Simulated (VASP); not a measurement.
**Si8O15 (a cell with a defect): single point with LDA**

The system is Si8O15 (a cell with a defect).

```
Si O
1.0
     0.00000    5.08139    7.09441
     5.08139    0.00000    7.09441
     5.08139    5.08139    0.00000
Si O
8 15
Direct
  0.26810 0.23102 0.46139
  0.74620 0.74156 0.98772
  0.10184 0.64904 0.12161
  0.58729 0.15416 0.64235
  0.41320 0.81047 0.40322
  0.89540 0.35628 0.85719
  0.99144 0.99781 0.28367
  0.47308 0.55047 0.73110
  0.08585 0.25177 0.66587
  0.60527 0.70243 0.21009
  0.49923 0.34527 0.73616
  0.02831 0.79310 0.27181
  0.42239 0.24794 0.50733
  0.90312 0.75920 0.02702
  0.19991 0.92268 0.33186
  0.68150 0.46773 0.78966
  0.93073 0.17636 0.07012
  0.40484 0.99933 0.41601
  0.88595 0.53817 0.88577
  0.28042 0.65419 0.92481
  0.80987 0.08688 0.48554
  0.17585 0.41466 0.25817
  0.60488 0.95829 0.82969
```

```json
{
  "Program": "VASP 6.6.1",
  "Task": "single point",
  "Functional": "LDA",
  "Potentials or basis": "VASP PAW LDA potentials, release 64 (Si, O)",
  "Cutoff": "520 eV",
  "k mesh": "1 × 1 × 1, shifted",
  "Occupations": "fermi-dirac, width 0.01 eV",
  "Spin": "no spin polarisation",
  "Dipole correction": "no",
  "Further INCAR settings": "ALGO = Normal; EDIFF = 1e-06; NBANDS = 78"
}
```

```json
{"Pressure": "-5.7 GPa", "Largest force": "0.347 eV/Å", "Band gap on the k mesh": "5.53 eV"}
```

Forces on the atoms (eV/Å):
```
Si  -0.035  0.023  0.004
Si  -0.010  0.027  0.022
Si   0.024 -0.044  0.014
Si   0.047 -0.033  0.025
Si  -0.052 -0.246  0.200
Si  -0.026 -0.021  0.007
Si   0.027  0.054 -0.004
Si   0.096  0.276 -0.157
O    0.121 -0.038  0.197
O    0.178 -0.155  0.254
O   -0.167 -0.058  0.173
O   -0.146 -0.181  0.251
O   -0.036  0.173 -0.265
O   -0.123  0.165 -0.222
O   -0.022  0.020 -0.075
O   -0.032  0.052 -0.049
O   -0.001  0.053  0.069
O    0.149 -0.181 -0.177
O    0.177 -0.095 -0.272
O   -0.162  0.057 -0.259
O   -0.125 -0.161 -0.177
O    0.231  0.148  0.180
O   -0.112  0.167  0.260
```

Stress tensor (GPa, compression positive):
```
-4.58  0.00  0.07
 0.00 -7.03  3.44
 0.07  3.44 -5.49
```

Levels at points of the mesh, in eV from the valence-band top:
```
           k point  band 58  band 59  band 60  band 61  band 62  band 63  band 64  band 65
(0.25, 0.25, 0.25)    -0.56    -0.55    -0.41    -0.02     5.53     6.28     6.39     7.09
```

It took 3.8 min on 1 thread of Intel(R) Xeon(R) Processor (Emerald Rapids) (shared host), peak memory 0.44 GiB.
